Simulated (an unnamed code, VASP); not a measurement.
TaP2S2: VASP beside the unnamed code

```
Ta P S
1.0
     3.29251    0.00000    0.00000
    -1.64626    2.85140    0.00000
     0.00000    0.00000   38.42128
Ta P S
1 2 2
Cartesian
  0.0000 0.0000 9.0583
  0.0000 1.9009 13.2563
  0.0000 0.0000 14.4792
  1.6463 0.9505 7.4701
  1.6463 0.9505 10.6205
```

Alike in both runs: task single point; functional r2SCAN; k mesh 12 × 12 × 1; occupations gaussian, width 0.1 eV; no spin polarisation.

```csv
,VASP,unnamed code
version,VASP 6.6.1,unnamed code
potentials or method,"VASP PAW PBE potentials, release 64 (Ta_pv, P, S)","scalar-relativistic, plane waves, PAW"
plane-wave cutoff (eV),520,500
valence electrons in the cell,33,35
```

The unnamed code gave:

* gap on the k mesh at the Fermi level (eV): none
* rms of the force components (eV/Å): 0.162

Question: Estimate VASP's values.

Answer: gap on the k mesh at the Fermi level (eV): none; rms of the force components (eV/Å): 0.199.

VASP's potentials were made for PBE, not for r2SCAN. Atom by atom the forces differ by 0.050 eV/Å (rms over components). A gap of «none» marks a metal or a gap that the smearing closes. VASP's potentials hold 33 valence electrons a cell and the unnamed code's 35, so a difference there can come from the potentials and not from the codes. The unnamed code's warnings: xc potential rough in thin density.

Neither program's run includes spin-orbit coupling.

How long it took:

|  | VASP | unnamed code |
| --- | --- | --- |
| wall time | not given | 6.6 min |
| run on | 1 core | 1 thread |
| processor | Intel Xeon 6975P-C (Granite Rapids) | Arm Neoverse N1 |
| launch command | `mpirun -np 1 vasp_std > vasp.out` | `dft run input.yaml --threads 1 --pin off --max-ram 2560MiB --backend cpu --events-out ev --progress --plain --runs-dir out` |

Each time is that of a single run on a host shared with other jobs, which can slow it. A time includes anything else that the run computed. The unnamed code was a development build.
